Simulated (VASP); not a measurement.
Ag: single point with r2SCAN

Ag:

```xyz
1
Lattice="0.0000 1.8797 2.2065 1.8797 0.0000 2.2065 1.8797 1.8797 0.0000" Properties=species:S:1:pos:R:3 pbc="T T T"
Ag    0.0000    0.0000    0.0000
```

This cell differs from its parent crystal: strain -0.080 along x and y, +0.080 along z.

```
Program             : VASP 6.6.1
Task                : single point
Functional          : r2SCAN
Potentials or basis : VASP PAW PBE potentials, release 64 (Ag)
Cutoff              : 520 eV
k mesh              : 20 × 20 × 20
Occupations         : gaussian, width 0.15 eV
Spin                : no spin polarisation
```

* Pressure: 16.4 GPa
* Band gap on the k mesh: zero (an odd number of electrons rules out a gap without spin polarisation)

Stress tensor (GPa, compression positive):
```
20.96  0.00  0.00
 0.00 20.96  0.00
 0.00  0.00  7.17
```

Levels at points of the mesh, in eV from the Fermi level:
| k point | band 4 | band 5 | band 6 | band 7 | band 8 | band 9 |
| --- | --- | --- | --- | --- | --- | --- |
| (0.00, 0.00, 0.00) | -5.12 | -5.12 | -3.80 | 17.16 | 19.09 | 22.00 |
| (0.50, 0.00, 0.00) | -3.64 | -3.26 | -0.63 | 4.29 | 14.54 | 19.42 |
| (0.50, 0.50, 0.00) | -3.28 | -3.28 | -0.25 | 4.92 | 13.72 | 13.72 |
| (0.50, 0.00, 0.50) | -3.60 | -2.64 | 2.66 | 9.12 | 10.59 | 10.91 |

It took 4 min on 1 thread of Intel(R) Xeon(R) Platinum 8488C (Sapphire Rapids), on a shared host, peak memory 0.23 GiB.

Caveat: the cell differs from its parent crystal (strain -0.080 along x and y, +0.080 along z); the stress differs along the axes, from 7 to 21 GPa; the PAW data sets were made with another functional, which shifts forces and pressure a little.
